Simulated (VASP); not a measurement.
# HfO2 (Pca2_1) in VASP: further runs

Aim: see how the results for HfO2 move with the level of theory and the settings. Levels: PBE, BLYP+D3(BJ). Tasks: single point.

Everything below comes from runs of VASP 6.6.1. Logs are shortened: lines on timing, memory, paths and dates and some standing lists are left out, and cuts for length are marked.

## (1) The cell of the first run

Symmetry: Pca2_1, No. 29, orthorhombic system. Conventional cell: a = 5.249 Å, b = 5.034 Å, c = 5.060 Å, α = 90.00°, β = 90.00°, γ = 90.00°. Within 2.7 Å of Hf (site symmetry 1) lie 7 O at 2.04 to 2.24 Å. O (site symmetry 1) has 7 Hf at 2.04 to 3.69 Å and 13 O at 2.53 to 3.68 Å within 3.7 Å. O (site symmetry 1) has 4 Hf at 2.12 to 2.24 Å and 7 O at 2.53 to 2.82 Å within 2.9 Å.

## (2) Single point, PBE

INCAR

```
PREC = Accurate
ENCUT = 520
EDIFF = 1E-6
ISMEAR = -1
SIGMA = 0.05
LREAL = False
LASPH = True
NELM = 80
ALGO = Normal
ISIF = 2
LWAVE = False
LCHARG = False
GGA = PE
NBANDS = 56
```

KPOINTS

```
regular mesh
0
Gamma
  4 5 4
```

POSCAR

```
HfO2
1.0
    5.2488398934      0.0000000000      0.0000000000
    0.0000000000      5.0340969348      0.0000000000
    0.0000000000      0.0000000000      5.0595098976
Hf O
4 8
Direct
    0.9672953049      0.7326040936      0.7424206268
    0.5327046951      0.7326040936      0.2424206268
    0.4672953049      0.2673959064      0.7424206268
    0.0327046951      0.2673959064      0.2424206268
    0.6314720622      0.9278895962      0.8790951189
    0.8685279378      0.9278895962      0.3790951189
    0.2341219267      0.5408231002      0.4914842543
    0.2658780733      0.5408231002      0.9914842543
    0.7658780733      0.4591768998      0.9914842543
    0.7341219267      0.4591768998      0.4914842543
    0.1314720622      0.0721104038      0.8790951189
    0.3685279378      0.0721104038      0.3790951189
```

Potentials or basis: VASP PAW PBE potentials, release 64 (Hf_pv, O).

The run is started by

```sh
cat potpaw_PBE.64/Hf_pv/POTCAR potpaw_PBE.64/O/POTCAR > POTCAR
mpirun -np 1 vasp_std > vasp.out
```

OUTCAR:

```text
PREC = Accurate
   ENCUT = 520
   EDIFF = 1E-6
   ISMEAR = -1
   LREAL = False
   LASPH = True
   NELM = 80
   ISIF = 2
   GGA = PE

 ion  position               nearest neighbor table
   1  0.967  0.733  0.742-  11 2.04   7 2.12   5 2.13   9 2.14   6 2.15   8 2.23  10 2.24   2 3.41
                             2 3.41   4 3.46   4 3.46   3 3.52   3 3.52   4 3.71   4 3.71   3 3.76
   2  0.533  0.733  0.242-  12 2.04   8 2.12   6 2.13  10 2.14   5 2.15   7 2.23   9 2.24   1 3.41
                             1 3.41   3 3.46   3 3.46   4 3.52   4 3.52   3 3.71   3 3.71   4 3.76
   3  0.467  0.267  0.742-   5 2.04  10 2.12  11 2.13   8 2.14  12 2.15   9 2.23   7 2.24   4 3.41
                             4 3.41   2 3.46   2 3.46   1 3.52   1 3.52   2 3.71   2 3.71   1 3.76
   4  0.033  0.267  0.242-   6 2.04   9 2.12  12 2.13   7 2.14  11 2.15  10 2.23   8 2.24   3 3.41
                             3 3.41   1 3.46   1 3.46   2 3.52   2 3.52   1 3.71   1 3.71   2 3.76
   5  0.631  0.928  0.879-   3 2.04   1 2.13   2 2.15
   6  0.869  0.928  0.379-   4 2.04   2 2.13   1 2.15
   7  0.234  0.541  0.491-   1 2.12   4 2.14   2 2.23   3 2.24
   8  0.266  0.541  0.991-   2 2.12   3 2.14   1 2.23   4 2.24
   9  0.766  0.459  0.991-   4 2.12   1 2.14   3 2.23   2 2.24
  10  0.734  0.459  0.491-   3 2.12   2 2.14   4 2.23   1 2.24
  11  0.131  0.072  0.879-   1 2.04   3 2.13   4 2.15
  12  0.369  0.072  0.379-   2 2.04   4 2.13   3 2.15

  LATTYP: Found a simple orthorhombic cell.
 ALAT       =     5.0340969348
 B/A-ratio  =     1.0050481672
 C/A-ratio  =     1.0426576924

  Lattice vectors:

 A1 = (   0.0000000000,   5.0340969348,   0.0000000000)
 A2 = (   0.0000000000,   0.0000000000,   5.0595098976)
 A3 = (   5.2488398934,   0.0000000000,   0.0000000000)

Analysis of symmetry for initial positions (statically):
=====================================================================
 Subroutine PRICEL returns:
 Original cell was already a primitive cell.

 Routine SETGRP: Setting up the symmetry group for a
 simple orthorhombic supercell.

 Subroutine GETGRP returns: Found  4 space group operations
 (whereof  1 operations were pure point group operations)
 out of a pool of  8 trial point group operations.

The static configuration has the point symmetry C_1 .
 The point group associated with its full space group is C_2v.

Analysis of symmetry for dynamics (positions and initial velocities):
=====================================================================
 Subroutine PRICEL returns:
 Original cell was already a primitive cell.

 Routine SETGRP: Setting up the symmetry group for a
 simple orthorhombic supercell.

 Subroutine GETGRP returns: Found  4 space group operations
 (whereof  1 operations were pure point group operations)
 out of a pool of  8 trial point group operations.

The dynamic configuration has the point symmetry C_1 .
 The point group associated with its full space group is C_2v.

 Subroutine INISYM returns: Found  4 space group operations
 (whereof  1 operations are pure point group operations),
 and found     1 'primitive' translations

----------------------------------------------------------------------------------------

                                     Primitive cell

  volume of cell :     133.6883

  direct lattice vectors                    reciprocal lattice vectors
     5.248839893  0.000000000  0.000000000     0.190518290  0.000000000  0.000000000
     0.000000000  5.034096935  0.000000000     0.000000000  0.198645360  0.000000000
     0.000000000  0.000000000  5.059509898     0.000000000  0.000000000  0.197647602

  length of vectors
     5.248839893  5.034096935  5.059509898     0.190518290  0.198645360  0.197647602

  position of ions in fractional coordinates (direct lattice)
     0.967295305  0.732604094  0.742420627
     0.532704695  0.732604094  0.242420627
     0.467295305  0.267395906  0.742420627
     0.032704695  0.267395906  0.242420627
     0.631472062  0.927889596  0.879095119
     0.868527938  0.927889596  0.379095119
     0.234121927  0.540823100  0.491484254
     0.265878073  0.540823100  0.991484254
     0.765878073  0.459176900  0.991484254
     0.734121927  0.459176900  0.491484254
     0.131472062  0.072110404  0.879095119
     0.368527938  0.072110404  0.379095119

  ion indices of the primitive-cell ions
   primitive index   ion index
                 1           1
                 2           2
                 3           3
                 4           4
                 5           5
                 6           6
                 7           7
                 8           8
                 9           9
                10          10
                11          11
                12          12

----------------------------------------------------------------------------------------

 KPOINTS: regular mesh

Automatic generation of k-mesh.
 Grid dimensions read from file:
 generate k-points for:    4    5    4

 Generating k-lattice:

  Cartesian coordinates                     Fractional coordinates (reciprocal lattice)
     0.047629572  0.000000000  0.000000000     0.250000000  0.000000000  0.000000000
     0.000000000  0.039729072  0.000000000     0.000000000  0.200000000  0.000000000
     0.000000000  0.000000000  0.049411901     0.000000000  0.000000000  0.250000000

  Length of vectors
     0.047629572  0.039729072  0.049411901

  Shift w.r.t. Gamma in fractional coordinates (k-lattice)
     0.000000000  0.000000000  0.000000000

 Subroutine IBZKPT returns following result:
 ===========================================

 Found     27 irreducible k-points:

 Following reciprocal coordinates:
            Coordinates               Weight
  0.000000  0.000000  0.000000      1.000000
  0.250000  0.000000  0.000000      2.000000
  0.500000  0.000000  0.000000      1.000000
  0.000000  0.200000  0.000000      2.000000
  0.250000  0.200000  0.000000      4.000000
  0.500000  0.200000  0.000000      2.000000
[... 16 lines left out ...]
  0.250000  0.200000  0.500000      4.000000
  0.500000  0.200000  0.500000      2.000000
 [... further k-points ...]
   k-points           NKPTS =     27   k-points in BZ     NKDIM =     27   number of bands    NBANDS=     56
   number of dos      NEDOS =    301   number of ions     NIONS =     12
   total plane-waves  NPLWV =  64000
   dimension x,y,z NGX =    40 NGY =   40 NGZ =   40
   dimension x,y,z NGXF=    80 NGYF=   80 NGZF=   80
   ions per type =               4   8
   NGX,Y,Z   is equivalent  to a cutoff of  12.67, 13.21, 13.14 a.u.
   NGXF,Y,Z  is equivalent  to a cutoff of  25.34, 26.42, 26.29 a.u.
 SYSTEM =  unknown system
   PREC   = accura    normal or accurate (medium, high low for compatibility)
   ISTART =      0    job   : 0-new  1-cont  2-samecut
   ICHARG =      2    charge: 1-file 2-atom 10-const
   ISPIN  =      1    spin polarized calculation?
   LNONCOLLINEAR =      F non collinear calculations
   LSORBIT =      F    spin-orbit coupling
   LASPH  =      T    aspherical Exc in radial PAW
   ENCUT  =  520.0 eV  38.22 Ry    6.18 a.u.   9.76  9.36  9.41*2*pi/ulx,y,z
   NELM   =     80;   NELMIN=  2; NELMDL= -5     # of ELM steps
   EDIFF  = 0.1E-05   stopping-criterion for ELM
   LREAL  =      F    real-space projection
   EDIFFG = 0.1E-04   stopping-criterion for IOM
   NSW    =      0    number of steps for IOM
   IBRION =     -1    ionic relax: 0-MD 1-quasi-New 2-CG
   NFREE  =      0    steps in history (QN), initial steepest desc. (CG)
   ISIF   =      2    stress and relaxation
   ISYM   =      2    0-nonsym 1-usesym 2-fastsym
   POTIM  = 0.5000    time-step for ionic-motion
   TEBEG  =    0.0;   TEEND  =   0.0 temperature during run
   PSTRESS=    0.0 pullay stress
   NELECT =      88.0000    total number of electrons
   NUPDOWN=      -1.0000    fix difference up-down
   EMIN   =  10.00;   EMAX   =-10.00  energy-range for DOS
   EFERMI =   0.00;   METHOD = LEGACY
   ISMEAR =    -1;   SIGMA  =   0.05  broadening in eV -4-tet -1-fermi 0-gaus
   EFERMI_NEDOS =   21; number of points for ismear=-14 and -15
   IALGO  =     38    algorithm
   IMIX   =      4    mixing-type and parameters
     AMIX     =   0.40;   BMIX     =  1.00
     AMIX_MAG =   1.60;   BMIX_MAG =  1.00
  volume/ion in A,a.u.               =      11.14        75.18
  Fermi-wavevector in a.u.,A,eV,Ry     =   1.424092  2.691143 27.593119  2.028037
  Thomas-Fermi vector in A             =   2.544620
   LORBIT       =      0    0 simple, 1 ext, 2 COOP (PROOUT), +10 PAW based schemes
   GGA     = PE    functional components
[... 5 lines left out ...]
 non-spin polarized calculation
  energy-cutoff  :      520.00
  volume of cell :      133.69
 maximum number of plane-waves:      3621
 NGX is ok and might be reduce to    40

 number of electron      88.0000000 magnetization

 Free energy of the ion-electron system (eV)
  ---------------------------------------------------
  ext. energy  EPLUGINS =         0.00000000
  ---------------------------------------------------
  free energy    TOTEN  =      -121.72004361 eV

  energy without entropy =     -121.72004361  energy(sigma->0) =     -121.72004361

 E-fermi :   4.5860     XC(G=0): -11.7001

 val. band max:        3.4965677422   @ k =   0.0000   0.0000   0.0000
 cond. band min:       7.9264747673   @ k =   0.2500   0.4000   0.2500
 fundamental gap:      4.4299070250
 Fermi energy:         4.5860429248

 k-point     1 :       0.0000    0.0000    0.0000
  band No.  band energies     occupation
      1     -26.1164      2.00000
      2     -26.0899      2.00000
      3     -26.0870      2.00000
      4     -25.8394      2.00000
      5     -25.8019      2.00000
      6     -25.7818      2.00000
[... 48 lines left out ...]
     55      10.8278      0.00000
     56      10.8373      0.00000

 k-point     2 :       0.2500    0.0000    0.0000
  band No.  band energies     occupation
      1     -26.0783      2.00000
      2     -26.0506      2.00000
      3     -26.0346      2.00000
      4     -25.8813      2.00000
      5     -25.8394      2.00000
      6     -25.7785      2.00000
[... 48 lines left out ...]
     55      10.5015      0.00000
     56      10.8540      0.00000

 k-point     3 :       0.5000    0.0000    0.0000
  band No.  band energies     occupation
      1     -25.9830      2.00000
      2     -25.9830      2.00000
      3     -25.9669      2.00000
      4     -25.9669      2.00000
      5     -25.8681      2.00000
      6     -25.8681      2.00000
[... 1172 lines left out ...]
 k-point    23 :       0.2500    0.2000    0.5000
  band No.  band energies     occupation
      1     -26.0364      2.00000
      2     -26.0364      2.00000
      3     -25.9748      2.00000
      4     -25.9748      2.00000
      5     -25.8442      2.00000
      6     -25.8442      2.00000
[... 48 lines left out ...]
     55      10.9483      0.00000
     56      10.9483      0.00000

 k-point    24 :       0.5000    0.2000    0.5000
  band No.  band energies     occupation
      1     -26.0386      2.00000
      2     -26.0386      2.00000
      3     -26.0220      2.00000
      4     -26.0220      2.00000
      5     -25.7794      2.00000
      6     -25.7794      2.00000
[... 48 lines left out ...]
     55      10.7492      0.00000
     56      10.7492      0.00000

 [... further k-points ...]

------------------------ aborting loop because EDIFF is reached ----------------------------------------

  FORCE on cell =-STRESS in cart. coord.  units (eV):
  Direction    XX          YY          ZZ          XY          YZ          ZX
  --------------------------------------------------------------------------------------
  -------------------------------------------------------------------------------------
  Total        1.3685277      1.4297609      1.5051653      0.0000000      0.0000000      0.0000000
  in kB       16.4010190     17.1348632     18.0385422      0.0000000      0.0000000      0.0000000
  external PRESSURE =      17.1914748 kB  Pullay stress =       0.0000000 kB

 VOLUME and BASIS-vectors are now :
 -----------------------------------------------------------------------------
  energy-cutoff  :      520.00
  volume of cell :      133.69
      direct lattice vectors                 reciprocal lattice vectors
     5.248839893  0.000000000  0.000000000     0.190518290  0.000000000  0.000000000
     0.000000000  5.034096935  0.000000000     0.000000000  0.198645360  0.000000000
     0.000000000  0.000000000  5.059509898     0.000000000  0.000000000  0.197647602

 POSITION                                       TOTAL-FORCE (eV/Angst)
 -----------------------------------------------------------------------------------
      5.07718      3.68800      3.75628        -0.042456      0.001851     -0.038075
      2.79608      3.68800      1.22653         0.042456      0.001851     -0.038075
      2.45276      1.34610      3.75628        -0.042456     -0.001851     -0.038075
      0.17166      1.34610      1.22653         0.042456     -0.001851     -0.038075
      3.31450      4.67109      4.44779         0.023445      0.011069      0.015804
      4.55876      4.67109      1.91804        -0.023445      0.011069      0.015804
      1.22887      2.72256      2.48667        -0.013960     -0.037308      0.022271
      1.39555      2.72256      5.01642         0.013960     -0.037308      0.022271
      4.01997      2.31154      5.01642         0.013960      0.037308      0.022271
      3.85329      2.31154      2.48667        -0.013960      0.037308      0.022271
      0.69008      0.36301      4.44779         0.023445     -0.011069      0.015804
      1.93434      0.36301      1.91804        -0.023445     -0.011069      0.015804
 -----------------------------------------------------------------------------------
    total drift:                                0.000000      0.000000     -0.002451

  FREE ENERGIE OF THE ION-ELECTRON SYSTEM (eV)
  ---------------------------------------------------
  free  energy   TOTEN  =      -121.7200436083 eV

  energy  without entropy=     -121.7200436083  energy(sigma->0) =     -121.72004361
```

Run time: 3.6 min. Hardware: 1 thread of AMD EPYC 7R13 (Zen 3), shared host; peak memory 0.28 GiB.

Results:

```
Free energy            : -121.7200 eV
Pressure               : 1.7 GPa
Largest force          : 0.057 eV/Å
Band gap on the k mesh : 4.43 eV (least direct gap 4.67 eV)
```

Forces on the atoms (eV/Å):
```
Hf  -0.042  0.002 -0.038
Hf   0.042  0.002 -0.038
Hf  -0.042 -0.002 -0.038
Hf   0.042 -0.002 -0.038
O    0.023  0.011  0.016
O   -0.023  0.011  0.016
O   -0.014 -0.037  0.022
O    0.014 -0.037  0.022
O    0.014  0.037  0.022
O   -0.014  0.037  0.022
O    0.023 -0.011  0.016
O   -0.023 -0.011  0.016
```

Stress tensor (GPa, compression positive):
```
1.64 0.00 0.00
0.00 1.71 0.00
0.00 0.00 1.80
```

Levels at points of the mesh, in eV from the valence-band top:
```
           k point  band 42  band 43  band 44  band 45  band 46  band 47
(0.00, 0.00, 0.00)    -0.21    -0.10     0.00     4.87     5.13     5.23
(0.50, 0.00, 0.00)    -0.70    -0.40    -0.40     5.13     5.13     5.53
(0.00, 0.00, 0.50)    -0.36    -0.27    -0.27     4.58     4.58     5.24
(0.50, 0.00, 0.50)    -0.70    -0.70    -0.70     5.12     5.12     5.12
```

Caveat: spin-orbit coupling is left out, which moves the levels of the heavy elements.

## (3) Single point, BLYP+D3(BJ)

This run uses another cell than the first one, of 11.32 Å³/atom.

INCAR

```
SYSTEM = HfO2
  AGGAC = 1.0
  AGGAX = 1.0
  ALDAC = 0.0
  ALDAX = 1.0
  ALGO = Normal
  EDIFF = 1E-7
  ENCUT = 520
  GGA = B5
  ISIF = 2
  ISMEAR = -1
  IVDW = 12
  LASPH = .TRUE.
  LCHARG = .FALSE.
  LREAL = .FALSE.
  LWAVE = .FALSE.
  NBANDS = 56
  NELM = 100
  PREC = Accurate
  SIGMA = 0.05
  VDW_A1 = 0.4298
  VDW_A2 = 4.2359
  VDW_S6 = 1.0
  VDW_S8 = 2.6996
```

KPOINTS

```
k-points
0
G
  5 6 5
  0 0 0
```

POSCAR

```
HfO2
1.0
    5.2774684506      0.0000000000      0.0000000000
    0.0000000000      5.0569894889      0.0000000000
    0.0000000000      0.0000000000      5.0885136203
Hf O
4 8
Direct
    0.9676283972      0.7333808110      0.7410785573
    0.5323716028      0.7333808110      0.2410785573
    0.4676283972      0.2666191890      0.7410785573
    0.0323716028      0.2666191890      0.2410785573
    0.6332094810      0.9305843680      0.8813200408
    0.8667905190      0.9305843680      0.3813200408
    0.2318116893      0.5397334657      0.4906014019
    0.2681883107      0.5397334657      0.9906014019
    0.7681883107      0.4602665343      0.9906014019
    0.7318116893      0.4602665343      0.4906014019
    0.1332094810      0.0694156320      0.8813200408
    0.3667905190      0.0694156320      0.3813200408
```

Potentials or basis: VASP PAW PBE potentials, release 64 (Hf_pv, O).

The run is started by

```sh
cat potpaw_PBE.64/Hf_pv/POTCAR potpaw_PBE.64/O/POTCAR > POTCAR
mpirun -np 1 vasp_std > vasp.out
```

It took 4 min on 1 thread of Intel Xeon Platinum 8488C (Sapphire Rapids), shared host; peak memory 0.36 GiB.

Results (log left out):

```
Free energy                : -122.7406 eV
Pressure                   : -2.5 GPa
Largest force              : 0.045 eV/Å
Band gap on the k mesh     : 4.38 eV (least direct gap 4.59 eV)
Dispersion energy per atom : -0.522 eV
```

Forces on the atoms (eV/Å):
```
Hf  -0.033 -0.001 -0.031
Hf   0.033 -0.001 -0.031
Hf  -0.033  0.001 -0.031
Hf   0.033  0.001 -0.031
O    0.018  0.005  0.013
O   -0.018  0.005  0.013
O   -0.011 -0.031  0.018
O    0.011 -0.031  0.018
O    0.011  0.031  0.018
O   -0.011  0.031  0.018
O    0.018 -0.005  0.013
O   -0.018 -0.005  0.013
```

Stress tensor (GPa, compression positive):
```
-2.53  0.00  0.00
 0.00 -2.46  0.00
 0.00  0.00 -2.42
```

Levels at points of the mesh, in eV from the valence-band top:
| k point | band 41 | band 42 | band 43 | band 44 | band 45 | band 46 | band 47 | band 48 |
| --- | --- | --- | --- | --- | --- | --- | --- | --- |
| (0.00, 0.00, 0.00) | -0.71 | -0.22 | -0.11 | 0.00 | 4.85 | 5.06 | 5.19 | 5.55 |
| (0.00, 0.50, 0.00) | -0.79 | -0.41 | -0.18 | -0.14 | 4.45 | 4.79 | 4.88 | 5.45 |

Caveat: the PAW data sets were made with another functional, which shifts forces and pressure a little; spin-orbit coupling is left out, which moves the levels of the heavy elements. A k mesh can miss the band edges.
